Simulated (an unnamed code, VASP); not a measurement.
**Mo6CO: VASP beside the unnamed code**

```xyz
8
Lattice="4.4695 0.0000 0.0000 -2.2348 3.8707 0.0000 0.0000 0.0000 22.2594" Properties=species:S:1:pos:R:3 pbc="T T T"
Mo    2.2348    1.2902    4.0000
Mo    0.0000    2.5805    4.9123
Mo    0.0000    0.0000    5.8247
Mo    2.2348    1.2902    6.6559
Mo    0.0000    2.5805    7.4685
Mo    0.0000    0.0000    8.2594
C     0.0000    1.2902   10.9294
O     0.0000    2.4502   10.9294
```

Alike in both runs: task single point; functional PBE; k mesh 6 × 6 × 1; occupations gaussian, width 0.1 eV; no spin polarisation.

```csv
,VASP,unnamed code
version,VASP 6.6.1,unnamed code
potentials or method,"VASP PAW PBE potentials, release 64 (Mo_sv, C, O)","scalar-relativistic, plane waves, PAW"
plane-wave cutoff (eV),520,420
valence electrons in the cell,94,94
```

VASP gave:

```
gap on the k mesh at the Fermi level (eV) : none
rms of the force components (eV/Å)        : 0.560
```

**Question.** What did the unnamed code give for the same quantities?

**Answer.** gap on the k mesh at the Fermi level (eV): none; rms of the force components (eV/Å): 0.696.

Atom by atom the forces differ by 0.231 eV/Å (rms over components). A gap of «none» marks a metal or a gap that the smearing closes.

Noted on VASP's run: the standard files for N, O and F lose accuracy on very short bonds.

Cost of the runs:

- unnamed code: 4.1 s of wall time on 2 threads of an AMD EPYC 9R45 (Zen 5), started by `dft run input.yaml --threads 2 --pin off --max-ram 6144MiB --backend cpu --events-out ev --progress --plain --runs-dir out`.

Each run was timed once on a host shared with other jobs, which can slow it. A run may also have computed things that aren't shown. The unnamed code was a development build.
